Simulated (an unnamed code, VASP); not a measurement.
## MoS: VASP beside the unnamed code

```
Mo S
1.0
     3.74179    0.00000    0.00000
    -1.87089    3.24048    0.00000
     0.00000    0.00000    5.21063
Mo S
2 2
Direct
  0.00000 0.00000 0.00000
  0.00000 0.00000 0.50000
  0.33333 0.66667 0.25000
  0.66667 0.33333 0.75000
```

Alike in both runs: task single point; functional PBE; k mesh 10 × 10 × 6; occupations gaussian, width 0.05 eV; collinear spin.

|  | VASP | unnamed code |
| --- | --- | --- |
| version | VASP 6.6.1 | unnamed code |
| potentials or method | VASP PAW PBE potentials, release 64 (Mo_sv, S) | scalar-relativistic, plane waves, PAW |
| plane-wave cutoff (eV) | 520 | 420 |
| valence electrons in the cell | 40 | 40 |

```tsv
	VASP	unnamed code	unnamed code less VASP
pressure (GPa)	0.1	0.0	-0.14
traceless stress, the component that is largest in VASP (GPa)	0.11	0.03	-0.074
net moment per atom (μB)	0.00	0.00	0.000
```

The unnamed code's warnings: seeded moment not kept.

How long it took:

- unnamed code: 55 s of wall time on 2 threads of an Arm Neoverse V1, started by `dft run input.yaml --threads 2 --pin off --max-ram 2662MiB --backend cpu --events-out ev --progress --plain --runs-dir out`.

Each run was timed once on a shared host, so it is rough. A run may also have computed things that aren't shown. The unnamed code was a development build. These times show the scale of the cost.
